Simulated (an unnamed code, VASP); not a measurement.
**Two plane-wave programs on BN**

```
CELL_PARAMETERS angstrom
2.50611 0.00000 0.00000
-1.25306 2.17036 0.00000
0.00000 0.00000 6.59240
ATOMIC_POSITIONS crystal
B 0.93745 0.99019 0.50000
B 0.38934 0.66320 0.00000
N 0.05880 0.00267 0.00000
N 0.61292 0.34091 0.50000
```

Change from the starting cell: mode 4 frozen in at -0.145 Å and mode 10 at -0.021 Å (largest displacements).

Alike in both runs: task single point; functional PBE; dispersion D3(BJ); k mesh 12 × 12 × 4; occupations methfessel-paxton of order 1, width 0.05 eV; no spin polarisation.

```csv
,VASP,unnamed code
version,VASP 6.6.1,unnamed code
potentials or method,"VASP PAW PBE potentials, release 64 (B, N)","scalar-relativistic, plane waves, PAW"
plane-wave cutoff (eV),520,520
valence electrons in the cell,16,16
```

```csv
,VASP,unnamed code,unnamed code less VASP
gap on the k mesh at the Fermi level (eV),4.03,4.04,+0.007
least direct gap on the mesh (eV),4.31,4.31,+0.003
pressure (GPa),0.4,0.4,-0.04
"traceless stress, the component that is largest in VASP (GPa)",3.18,3.09,-0.097
rms of the force components (eV/Å),0.706,0.707,+0.0017
```

Atom by atom the forces differ by 0.002 eV/Å (rms over components).

Run times:

|  | VASP | unnamed code |
| --- | --- | --- |
| wall time | not given | 11 s |
| run on | 1 core | 1 thread |
| processor | Intel Xeon 8259CL | Arm Neoverse V1 |
| launch command | `mpirun -np 1 vasp_std > vasp.out` | `dft run input.yaml --threads 1 --pin off --max-ram 2048MiB --backend cpu --events-out ev --progress --plain --runs-dir out` |

Each time is that of a single run on a host shared with other jobs, which can slow it. A run may also have computed things that aren't shown. The unnamed code was a development build.
